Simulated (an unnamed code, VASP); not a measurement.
# One calculation of Al2O3, two programs

```
Al O
1.0
     3.20930   -3.20930    0.00000
     3.20930    3.20930    0.00000
     0.00000    0.00000    5.90023
Al O
4 6
Direct
  0.00000 0.00000 0.75000
  0.00000 0.00000 0.25000
  0.50000 0.50000 0.00000
  0.50000 0.50000 0.50000
  0.69500 0.30500 0.75000
  0.69500 0.30500 0.25000
  0.30500 0.69500 0.75000
  0.30500 0.69500 0.25000
  0.80500 0.80500 0.00000
  0.19500 0.19500 0.00000
```

Change from the starting cell: ordered vacancies on the anion sites of rutile (Cmmm, No. 65).

Alike in both runs: task single point; functional PBE; k mesh 4 × 4 × 4; occupations gaussian, width 0.1 eV; no spin polarisation.

|  | VASP | unnamed code |
| --- | --- | --- |
| version | VASP 6.6.1 | unnamed code |
| potentials or method | VASP PAW PBE potentials, release 64 (Al, O) | scalar-relativistic, plane waves, PAW |
| plane-wave cutoff (eV) | 520 | 420 |
| valence electrons in the cell | 48 | 48 |

The unnamed code gave:

```
gap on the k mesh at the Fermi level (eV)                     : none
pressure (GPa)                                                : -15.4
traceless stress, the component that is largest in VASP (GPa) : 12.09
rms of the force components (eV/Å)                            : 1.654
```

Question: Estimate VASP's values.

Answer: gap on the k mesh at the Fermi level (eV): none; pressure (GPa): -15.5; traceless stress, the component that is largest in VASP (GPa): 12.04; rms of the force components (eV/Å): 1.641.

Atom by atom the forces differ by 0.015 eV/Å (rms over components). A gap of «none» marks a metal or a gap that the smearing closes.

Cost of the runs:

|  | VASP | unnamed code |
| --- | --- | --- |
| wall time | not given | 2.8 s |
| run on | 1 core | 1 thread |
| processor | virtual AMD Turin | Intel Xeon 6975P-C (Granite Rapids) |
| launch command | `mpirun -np 1 vasp_std > vasp.out` | `dft run input.yaml --threads 1 --pin off --max-ram 2560MiB --backend cpu --events-out ev --progress --plain --runs-dir out` |

Each run was timed once on a host shared with other jobs, which can slow it. A run may also have computed things that aren't shown. The unnamed code was a development build.
